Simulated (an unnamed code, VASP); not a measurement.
## Two plane-wave programs on BaMo6

Contents of INCAR:

```
PREC = Accurate ; ENCUT = 600
EDIFF = 1E-6 ; ISMEAR = 0
SIGMA = 0.1 ; LREAL = F
LASPH = T ; NELM = 100
ALGO = Normal ; ISIF = 3
LWAVE = F ; LCHARG = F
GGA = PE ; IBRION = 2
NSW = 90 ; EDIFFG = -0.04
```

The input KPOINTS:

```
regular mesh
0
Gamma
  4 4 4
```

Contents of POSCAR:

```
BaMo6
1.0
    5.1266818800      0.0000000000      0.0000000000
    0.0000000000      5.1266818800      0.0000000000
    0.0000000000      0.0000000000      5.1266818800
Ba Mo
1 6
Direct
    0.0000000000      0.0000000000      0.0000000000
    0.1975000100      0.5000000000      0.5000000000
    0.5000000000      0.1975000100      0.5000000000
    0.8024999900      0.5000000000      0.5000000000
    0.5000000000      0.8024999900      0.5000000000
    0.5000000000      0.5000000000      0.1975000100
    0.5000000000      0.5000000000      0.8024999900
```

Input for the unnamed code:

```yaml
crystal:
  lattice:
    - [5.12668188, 0.0, 0.0]
    - [0.0, 5.12668188, 0.0]
    - [0.0, 0.0, 5.12668188]
  atoms:
    - { symbol: Ba, position: [0.0, 0.0, 0.0] }
    - { symbol: Mo, position: [0.19750001, 0.5, 0.5] }
    - { symbol: Mo, position: [0.5, 0.19750001, 0.5] }
    - { symbol: Mo, position: [0.80249999, 0.5, 0.5] }
    - { symbol: Mo, position: [0.5, 0.80249999, 0.5] }
    - { symbol: Mo, position: [0.5, 0.5, 0.19750001] }
    - { symbol: Mo, position: [0.5, 0.5, 0.80249999] }
basis:
  ecutwfc: 420
kpoints:
  mp_grid: { grid: [4, 4, 4] }
hamiltonian:
  xc: pbe
scf:
  occupations: { method: gaussian, width: 0.1 }
  lower_state_search: "off"
output:
  forces: true
  stress: true
  eigenvalues: true
relax:
  adjacent_minimum: "off"
  f_tol: 0.04
  max_steps: 70
  cell: { stress_tol: 0.4 }
```

Change from the starting cell: species swapped into the LaB6 type (Pm-3m, No. 221).

Alike in both runs: task relaxation of cell and atoms; functional PBE; k mesh 4 × 4 × 4; occupations gaussian, width 0.1 eV; no spin polarisation.

```csv
,VASP,unnamed code
version,VASP 6.6.1,unnamed code
potentials or method,"VASP PAW PBE potentials, release 64 (Ba_sv, Mo_sv)","scalar-relativistic, plane waves, PAW"
plane-wave cutoff (eV),600,420
valence electrons in the cell,94,94
```

|  | VASP | unnamed code | unnamed code less VASP |
| --- | --- | --- | --- |
| gap on the k mesh at the Fermi level, each at its own relaxed structure (eV) | none | none | - |
| relaxed volume (Å³/atom) | 30.62 | 30.48 | -0.148 |
| relaxed length of the cell vector where the two differ most in proportion (Å) | 5.985 | 5.975 | -0.0097 |

A gap of «none» marks a metal or a gap that the smearing closes.

Neither program's run includes spin-orbit coupling. Noted on VASP's run: the volume moved by over 15 %.

Time and hardware:

- unnamed code: 86 s of wall time on 1 thread of an Intel Xeon Platinum 8259CL (Skylake/Cascade Lake), started by `dft run input.yaml --threads 1 --pin off --max-ram 2048MiB --backend cpu --events-out ev --progress --plain --runs-dir out`.

Each run was timed once on a shared host, so it is rough. The unnamed code's time covers its whole relaxation, of 10 steps. The unnamed code was a development build.
